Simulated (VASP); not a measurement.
# BH2F3 in VASP: notebook

BH2F3 is run at these levels: PBE+D3(BJ); tasks: single point.

All numbers are computed with VASP 6.6.1; they aren't measurements. Logs are shortened: lines on timing, memory, paths and dates and some standing lists are left out, and cuts for length are marked.

### 1 The cell of the first run

The cell holds a disordered packing, 30 atoms: a = 7.990 Å, b = 7.990 Å, c = 7.990 Å, α = 90.00°, β = 90.00°, γ = 90.00°.

### 2 Single point, PBE+D3(BJ)

The input, INCAR:

```
PREC = Accurate
ENCUT = 520
EDIFF = 1E-7
ISMEAR = -1
SIGMA = 0.05
LREAL = Auto
LASPH = True
NELM = 60
ALGO = Normal
ISIF = 2
LWAVE = False
LCHARG = False
GGA = PE
IVDW = 12
NBANDS = 86
```

The input, KPOINTS:

```
Automatic mesh
0
Gamma
  1 1 1
```

The input, POSCAR:

```
BH2F3
1.0
    7.9895700000      0.0000000000      0.0000000000
    0.0000000000      7.9895700000      0.0000000000
    0.0000000000      0.0000000000      7.9895700000
B F H
5 15 10
Direct
    0.1530539276      0.6408307025      0.5141234142
    0.5440240504      0.6989961504      0.2426486095
    0.4916669976      0.2829781434      0.7851025253
    0.9678284624      0.5951241512     -0.0061258208
    0.0141185880      0.0833646280      0.8583372576
    0.2047709546      0.4842391775      0.5306391873
    0.0090627127      0.6718275673      0.4378988470
    0.2401686706      0.7650206770      0.5814227263
    0.5980499554      0.8476172514      0.1949692225
    0.6507602190      0.5758181642      0.2719882967
    0.3805908736      0.6717984396      0.2597743775
    0.5185534704      0.1788229776      0.9111776766
    0.4581399991      0.4424322911      0.8163856580
    0.5036747044      0.2295660524      0.6287496241
    0.9723597309      0.7381588986      0.0768795365
    0.8262856539      0.5408156157     -0.0731237837
    1.1073335798      0.5078907582     -0.0265034208
   -0.0293189016      0.1512143387      1.0028699672
    0.1564437487      0.1283038279      0.7852714780
   -0.0845258830     -0.0283628380      0.7851890220
    0.9173202686      1.0377258387      0.4051185673
    0.8682858156      1.0268811987      0.3256886045
    0.9104727719      0.3411679037      0.5921221136
    0.8266700904      0.2978619491      0.5937990721
    0.3342327408      0.7731528219      0.9357539626
    0.3740565094      0.8478033338      0.8940722719
    0.5765023205      0.8008450642      0.6016532404
    0.6491282662      0.8454900612      0.5612645765
    0.3235036599      0.1164845549      0.3195729250
    0.2720862422      0.1532080991      0.2498068650
```

Potentials or basis: VASP PAW PBE potentials, release 64 (B, F, H).

Command:

```console
$ cat potpaw_PBE.64/B/POTCAR potpaw_PBE.64/F/POTCAR potpaw_PBE.64/H/POTCAR > POTCAR
$ mpirun -np 1 vasp_gam > vasp.out
```

OUTCAR:

```text
PREC = Accurate
   ENCUT = 520
   EDIFF = 1E-7
   ISMEAR = -1
   LREAL = Auto
   LASPH = True
   NELM = 60
   ISIF = 2
   GGA = PE
   IVDW = 12
 IVDW          = 12

 ion  position               nearest neighbor table
   1  0.153  0.641  0.514-   6 1.32   7 1.33   8 1.33
   2  0.544  0.699  0.243-   9 1.32  10 1.32  11 1.33
   3  0.492  0.283  0.785-  14 1.32  12 1.32  13 1.33
   4  0.968  0.595  0.994-  15 1.32  16 1.32  17 1.32
   5  0.014  0.083  0.858-  18 1.32  20 1.33  19 1.33
   6  0.205  0.484  0.531-   1 1.32
   7  0.009  0.672  0.438-   1 1.33
   8  0.240  0.765  0.581-   1 1.33
   9  0.598  0.848  0.195-   2 1.32
  10  0.651  0.576  0.272-   2 1.32
  11  0.381  0.672  0.260-   2 1.33
[... 17 lines left out ...]
  29  0.324  0.116  0.320-  30 0.75
  30  0.272  0.153  0.250-  29 0.75

  LATTYP: Found a simple cubic cell.
 ALAT       =     7.9895700000

  Lattice vectors:

 A1 = (   7.9895700000,   0.0000000000,   0.0000000000)
 A2 = (   0.0000000000,   7.9895700000,   0.0000000000)
 A3 = (   0.0000000000,   0.0000000000,   7.9895700000)

Analysis of symmetry for initial positions (statically):
=====================================================================
 Subroutine PRICEL returns:
 Original cell was already a primitive cell.

 Routine SETGRP: Setting up the symmetry group for a
 simple cubic supercell.

 Subroutine GETGRP returns: Found  1 space group operations
 (whereof  1 operations were pure point group operations)
 out of a pool of 48 trial point group operations.

The static configuration has the point symmetry C_1 .

Analysis of symmetry for dynamics (positions and initial velocities):
=====================================================================
 Subroutine PRICEL returns:
 Original cell was already a primitive cell.

 Routine SETGRP: Setting up the symmetry group for a
 simple cubic supercell.

 Subroutine GETGRP returns: Found  1 space group operations
 (whereof  1 operations were pure point group operations)
 out of a pool of 48 trial point group operations.

The dynamic configuration has the point symmetry C_1 .

 Subroutine INISYM returns: Found  1 space group operations
 (whereof  1 operations are pure point group operations),
 and found     1 'primitive' translations

----------------------------------------------------------------------------------------

                                     Primitive cell

  volume of cell :     510.0000

  direct lattice vectors                    reciprocal lattice vectors
     7.989570000  0.000000000  0.000000000     0.125163181  0.000000000  0.000000000
     0.000000000  7.989570000  0.000000000     0.000000000  0.125163181  0.000000000
     0.000000000  0.000000000  7.989570000     0.000000000  0.000000000  0.125163181

  length of vectors
     7.989570000  7.989570000  7.989570000     0.125163181  0.125163181  0.125163181

  position of ions in fractional coordinates (direct lattice)
     0.153053928  0.640830702  0.514123414
     0.544024050  0.698996150  0.242648610
     0.491666998  0.282978143  0.785102525
     0.967828462  0.595124151  0.993874179
     0.014118588  0.083364628  0.858337258
     0.204770955  0.484239178  0.530639187
[... 22 lines left out ...]
     0.323503660  0.116484555  0.319572925
     0.272086242  0.153208099  0.249806865

  ion indices of the primitive-cell ions
   primitive index   ion index
                 1           1
                 2           2
                 3           3
                 4           4
                 5           5
                 6           6
[... 22 lines left out ...]
                29          29
                30          30

----------------------------------------------------------------------------------------

 KPOINTS: Automatic mesh

Automatic generation of k-mesh.
 Grid dimensions read from file:
 generate k-points for:    1    1    1

 Generating k-lattice:

  Cartesian coordinates                     Fractional coordinates (reciprocal lattice)
     0.125163181  0.000000000  0.000000000     1.000000000  0.000000000  0.000000000
     0.000000000  0.125163181  0.000000000     0.000000000  1.000000000  0.000000000
     0.000000000  0.000000000  0.125163181     0.000000000  0.000000000  1.000000000

  Length of vectors
     0.125163181  0.125163181  0.125163181

  Shift w.r.t. Gamma in fractional coordinates (k-lattice)
     0.000000000  0.000000000  0.000000000

 Subroutine IBZKPT returns following result:
 ===========================================

 Found      1 irreducible k-points:

 Following reciprocal coordinates:
            Coordinates               Weight
  0.000000  0.000000  0.000000      1.000000
   k-points           NKPTS =      1   k-points in BZ     NKDIM =      1   number of bands    NBANDS=     86
   number of dos      NEDOS =    301   number of ions     NIONS =     30
   total plane-waves  NPLWV = 216000
   dimension x,y,z NGX =    60 NGY =   60 NGZ =   60
   dimension x,y,z NGXF=   120 NGYF=  120 NGZF=  120
   ions per type =               5  15  10
   NGX,Y,Z   is equivalent  to a cutoff of  12.48, 12.48, 12.48 a.u.
   NGXF,Y,Z  is equivalent  to a cutoff of  24.97, 24.97, 24.97 a.u.
 SYSTEM =  unknown system
   PREC   = accura    normal or accurate (medium, high low for compatibility)
   ISTART =      0    job   : 0-new  1-cont  2-samecut
   ICHARG =      2    charge: 1-file 2-atom 10-const
   ISPIN  =      1    spin polarized calculation?
   LNONCOLLINEAR =      F non collinear calculations
   LSORBIT =      F    spin-orbit coupling
   LASPH  =      T    aspherical Exc in radial PAW
   ENCUT  =  520.0 eV  38.22 Ry    6.18 a.u.  14.86 14.86 14.86*2*pi/ulx,y,z
   NELM   =     60;   NELMIN=  2; NELMDL= -5     # of ELM steps
   EDIFF  = 0.1E-06   stopping-criterion for ELM
   LREAL  =      T    real-space projection
   EDIFFG = 0.1E-05   stopping-criterion for IOM
   NSW    =      0    number of steps for IOM
   IBRION =     -1    ionic relax: 0-MD 1-quasi-New 2-CG
   NFREE  =      0    steps in history (QN), initial steepest desc. (CG)
   ISIF   =      2    stress and relaxation
   ISYM   =      2    0-nonsym 1-usesym 2-fastsym
   POTIM  = 0.5000    time-step for ionic-motion
   TEBEG  =    0.0;   TEEND  =   0.0 temperature during run
   PSTRESS=    0.0 pullay stress
   NELECT =     130.0000    total number of electrons
   NUPDOWN=      -1.0000    fix difference up-down
   EMIN   =  10.00;   EMAX   =-10.00  energy-range for DOS
   EFERMI =   0.00;   METHOD = LEGACY
   ISMEAR =    -1;   SIGMA  =   0.05  broadening in eV -4-tet -1-fermi 0-gaus
   EFERMI_NEDOS =   21; number of points for ismear=-14 and -15
   IALGO  =     38    algorithm
   IMIX   =      4    mixing-type and parameters
     AMIX     =   0.40;   BMIX     =  1.00
     AMIX_MAG =   1.60;   BMIX_MAG =  1.00
  volume/ion in A,a.u.               =      17.00       114.72
  Fermi-wavevector in a.u.,A,eV,Ry     =   1.038004  1.961544 14.659641  1.077453
  Thomas-Fermi vector in A             =   2.172469
   LORBIT       =      0    0 simple, 1 ext, 2 COOP (PROOUT), +10 PAW based schemes
   GGA     = PE    functional components
   LHFCALC =     F    Hartree Fock is set to
   AEXX    =    0.0000 exact exchange contribution
   IVDW    =    12    specifies the selected vdW correction
   LEPSILON=     F    determine dielectric tensor
   LRPA    =     F    only Hartree local field effects (RPA)
 non-spin polarized calculation
  energy-cutoff  :      520.00
  volume of cell :      510.00
 maximum number of plane-waves:      6807
 NGX is ok and might be reduce to    60
   NGX = 29   NGY = 29   NGZ = 29

 number of electron     130.0000023 magnetization

 Free energy of the ion-electron system (eV)
  ---------------------------------------------------
  ext. energy  EPLUGINS =         0.00000000
  ---------------------------------------------------
  free energy    TOTEN  =      -149.87374692 eV

  energy without entropy =     -149.87374692  energy(sigma->0) =     -149.87374692

 E-fermi :  -5.5654     XC(G=0):  -6.1476

 val. band max:       -6.7973365046   @ k =   0.0000   0.0000   0.0000
 cond. band min:       1.5142866733   @ k =   0.0000   0.0000   0.0000
 fundamental gap:      8.3116231779
 Fermi energy:        -5.5653648171

 k-point     1 :       0.0000    0.0000    0.0000
  band No.  band energies     occupation
      1     -29.1537      2.00000
      2     -29.0748      2.00000
      3     -28.9945      2.00000
      4     -28.9257      2.00000
      5     -28.7989      2.00000
      6     -28.1839      2.00000
[... 69 lines left out ...]
     76       4.0272      0.00000
     77       4.1961      0.00000
 [bands above 77 left out]

------------------------ aborting loop because EDIFF is reached ----------------------------------------

 Edisp (eV)   -0.81953

 E8    (eV) :    -0.1909

  FORCE on cell =-STRESS in cart. coord.  units (eV):
  Direction    XX          YY          ZZ          XY          YZ          ZX
  --------------------------------------------------------------------------------------
  -------------------------------------------------------------------------------------
  Total       0.28859     0.50680     0.09662    -0.23273     0.25381     0.08207
  in kB       0.90661     1.59212     0.30353    -0.73113     0.79736     0.25783
  external pressure =        0.93 kB  Pullay stress =        0.00 kB

 VOLUME and BASIS-vectors are now :
 -----------------------------------------------------------------------------
  energy-cutoff  :      520.00
  volume of cell :      510.00
      direct lattice vectors                 reciprocal lattice vectors
     7.989570000  0.000000000  0.000000000     0.125163181  0.000000000  0.000000000
     0.000000000  7.989570000  0.000000000     0.000000000  0.125163181  0.000000000
     0.000000000  0.000000000  7.989570000     0.000000000  0.000000000  0.125163181

 POSITION                                       TOTAL-FORCE (eV/Angst)
 -----------------------------------------------------------------------------------
      1.22284      5.11996      4.10763        -0.040905      0.036005      0.009004
      4.34652      5.58468      1.93866         0.060719      0.006165      0.002876
      3.92821      2.26087      6.27263         0.005939      0.064619      0.069281
      7.73253      4.75479      7.94063         0.033648      0.022110      0.032080
      0.11280      0.66605      6.85775        -0.019794      0.030450     -0.013938
      1.63603      3.86886      4.23958         0.077147     -0.225819      0.022786
[... 22 lines left out ...]
      2.58466      0.93066      2.55325        -0.017266      0.026174     -0.026549
      2.17385      1.22407      1.99585         0.016692     -0.019628      0.028798
 -----------------------------------------------------------------------------------
    total drift:                                0.004713     -0.002884      0.009197

  FREE ENERGIE OF THE ION-ELECTRON SYSTEM (eV)
  ---------------------------------------------------
  free  energy   TOTEN  =      -150.6932814232 eV

  energy  without entropy=     -150.6932814232  energy(sigma->0) =     -150.69328142
```

It took 88 s on 1 thread of Intel Xeon Platinum 8259CL at 2.50GHz (Skylake/Cascade Lake), shared host; peak memory 0.45 GiB.

Results:

```
Free energy                : -150.6933 eV
Pressure                   : 0.1 GPa
Largest force              : 0.247 eV/Å
Dispersion energy per atom : -0.027 eV
```

Forces on the atoms (eV/Å):
```
B   -0.041  0.036  0.009
B    0.061  0.006  0.003
B    0.006  0.065  0.069
B    0.034  0.022  0.032
B   -0.020  0.030 -0.014
F    0.077 -0.226  0.023
F   -0.113  0.044 -0.085
F    0.052  0.137  0.061
F    0.070  0.202 -0.067
F    0.120 -0.174  0.033
F   -0.237 -0.042  0.017
F    0.041 -0.181  0.158
F   -0.059  0.210  0.028
F    0.021 -0.091 -0.225
F   -0.026  0.210  0.099
F   -0.212 -0.070 -0.089
F    0.191 -0.144 -0.060
F   -0.071  0.065  0.164
F    0.154  0.036 -0.089
F   -0.051 -0.126 -0.079
H   -0.007 -0.009 -0.030
H    0.011  0.004  0.020
H   -0.088 -0.057  0.028
H    0.086  0.051 -0.016
H    0.033  0.083 -0.064
H   -0.041 -0.073  0.069
H    0.049  0.021 -0.030
H   -0.039 -0.033  0.030
H   -0.017  0.026 -0.027
H    0.017 -0.020  0.029
```

Stress tensor (GPa, compression positive):
```
 0.09 -0.07  0.03
-0.07  0.16  0.08
 0.03  0.08  0.03
```

Caveat: the k points lie up to 0.79 Å⁻¹ apart.

### 3 Single point, PBE+D3(BJ)

The input, INCAR:

```
SYSTEM = BH2F3
ALGO = Normal
EDIFF = 1E-7
ENCUT = 520
GGA = PE
ISIF = 2
ISMEAR = -1
IVDW = 12
LASPH = .True.
LCHARG = .True.
LELF = .True.
LREAL = Auto
LVHAR = .True.
LWAVE = .False.
NBANDS = 86
NELM = 100
PREC = Accurate
SIGMA = 0.05
```

The input, KPOINTS:

```
k-points
0
Gamma
  1 1 1
  0 0 0
```

The input, POSCAR:

```
BH2F3
1.0
    7.9895700000      0.0000000000      0.0000000000
    0.0000000000      7.9895700000      0.0000000000
    0.0000000000      0.0000000000      7.9895700000
B F H
5 15 10
Direct
    0.1171026726      0.6197580095      0.4706010461
    0.5442470621      0.7217534861      0.2079586261
    0.5110412701      0.2496004165      0.8227601736
    1.0549754242      0.5850252266     -0.0188746078
    0.0030414653      0.0627693355      0.8534001204
    0.1689077134      0.4752821491      0.5276128753
   -0.0357215720      0.6165037668      0.4040267499
    0.2116133910      0.7560982631      0.4693994796
    0.6251149937      0.8497328392      0.1787705721
    0.6543280802      0.5990810519      0.2442559487
    0.3829367538      0.6775208178      0.2456327437
    0.5058970633      0.1041733160      0.9416401634
    0.5233072618      0.4111610512      0.8666423850
    0.4550682953      0.2034527515      0.6799489835
    1.0510077514      0.7495647450      0.0390008474
    0.8951295251      0.5302162695     -0.0655729908
    1.1901015950      0.5103528726      0.0046685867
   -0.0482504065      0.1342750611      0.9954352988
    0.1446385725      0.1265524928      0.7759616600
   -0.0460475345     -0.0783396353      0.7676633411
    0.9879380242      0.9841080308      0.3196041840
    0.9285480946      0.9081214634      0.3087900851
    0.7914067966      0.2594257263      0.4260054045
    0.8275914724      0.2202997158      0.5229442886
    0.3234967589      0.8982961536      1.0268762900
    0.3027321871      0.9947719339      1.0160747074
    0.7229800853      0.8486439195      0.6097825039
    0.6363546474      0.7973270151      0.5818836308
    0.3472402144      0.2251935962      0.1831512835
    0.3895954350      0.3161371638      0.1998355356
```

Potentials or basis: VASP PAW PBE potentials, release 64 (B, F, H).

Command:

```console
$ cat potpaw_PBE.64/B/POTCAR potpaw_PBE.64/F/POTCAR potpaw_PBE.64/H/POTCAR > POTCAR
$ mpirun -np 1 vasp_gam > vasp.out
```

OUTCAR:

```text
SYSTEM = BH2F3
   EDIFF = 1E-7
   ENCUT = 520
   GGA = PE
   ISIF = 2
   ISMEAR = -1
   IVDW = 12
   LASPH = .True.
   LREAL = Auto
   NELM = 100
   PREC = Accurate
 IVDW          = 12

 ion  position               nearest neighbor table
   1  0.117  0.620  0.471-   6 1.31   8 1.33   7 1.33
   2  0.544  0.722  0.208-   9 1.23  10 1.35  11 1.37
   3  0.511  0.250  0.823-  14 1.28  13 1.34  12 1.50
   4  0.055  0.585  0.981-  17 1.25  15 1.39  16 1.40
[... 339 lines left out ...]
  -------------------------------------------------------------------------------------
  Total      -2.04692    -2.92354    -2.98816    -4.11767    -1.93510     0.11889
  in kB      -6.43046    -9.18437    -9.38739   -12.93577    -6.07917     0.37350
  external pressure =       -8.33 kB  Pullay stress =        0.00 kB

 VOLUME and BASIS-vectors are now :
 -----------------------------------------------------------------------------
  energy-cutoff  :      520.00
  volume of cell :      510.00
      direct lattice vectors                 reciprocal lattice vectors
     7.989570000  0.000000000  0.000000000     0.125163181  0.000000000  0.000000000
     0.000000000  7.989570000  0.000000000     0.000000000  0.125163181  0.000000000
     0.000000000  0.000000000  7.989570000     0.000000000  0.000000000  0.125163181

 POSITION                                       TOTAL-FORCE (eV/Angst)
 -----------------------------------------------------------------------------------
      0.93560      4.95160      3.75990        -0.527136      0.389894     -0.803429
      4.34830      5.76650      1.66150        -1.263578     -5.453868      2.697971
      4.08300      1.99420      6.57350        -1.295086     -2.029491      3.623062
      0.43923      4.67410      7.83877        -5.392738      3.722696      0.965475
      0.02430      0.50150      6.81830         2.324223     -0.665833     -1.444558
      1.34950      3.79730      4.21540         0.837200     -0.742534      0.783602
[... 22 lines left out ...]
      2.77430      1.79920      1.46330         0.681644      1.506425      0.361003
      3.11270      2.52580      1.59660        -0.709792     -1.455234     -0.179210
 -----------------------------------------------------------------------------------
    total drift:                               -0.001093      0.014019      0.008521

  FREE ENERGIE OF THE ION-ELECTRON SYSTEM (eV)
  ---------------------------------------------------
  free  energy   TOTEN  =      -147.2885878599 eV

  energy  without entropy=     -147.2885878597  energy(sigma->0) =     -147.28858786
```

stdout:

```text
POSCAR found type information on POSCAR B F H
 POSCAR found :  3 types and      30 ions
 scaLAPACK will be used
 LDA part: xc-table for (Slater+PW92), standard interpolation
 POSCAR, INCAR and KPOINTS ok, starting setup
 FFT: planning ... GRIDC
 FFT: planning ... GRID_SOFT
 FFT: planning ... GRID
 WAVECAR not read
 entering main loop
```

Wall time 96 s (1 thread of Intel Xeon Platinum 8259CL at 2.50GHz (Skylake/Cascade Lake), shared host); peak memory 0.46 GiB.

Results:

```yaml
Free_energy: -147.2886 eV
Pressure: -0.8 GPa
Largest_force: 6.624 eV/Å
Dispersion_energy_per_atom: -0.029 eV
```

Forces on the atoms (eV/Å):
```
B   -0.527  0.390 -0.803
B   -1.264 -5.454  2.698
B   -1.295 -2.029  3.623
B   -5.393  3.723  0.965
B    2.324 -0.666 -1.445
F    0.837 -0.743  0.784
F   -0.071  0.467 -0.057
F   -0.508 -0.023  0.744
F    0.709  5.490 -1.646
F   -0.268 -1.466 -0.110
F    1.324  1.172 -1.379
F    1.420  3.774 -2.131
F    0.516 -1.172  0.056
F    0.115 -0.048 -2.045
F    0.009 -1.421 -0.764
F    2.637 -0.006  0.104
F    2.561 -2.512 -0.323
F   -0.352 -0.761 -1.037
F   -1.475  0.083  0.961
F   -0.624  1.441  1.417
H   -0.515 -0.601 -0.075
H    0.501  0.720  0.081
H    0.901 -0.979  2.540
H   -0.919  1.013 -2.517
H   -0.652  1.146 -0.064
H    0.138 -1.555  0.268
H   -1.725 -1.017 -0.579
H    1.619  0.980  0.552
H    0.682  1.506  0.361
H   -0.710 -1.455 -0.179
```

Caveat: the k points lie up to 0.79 Å⁻¹ apart.
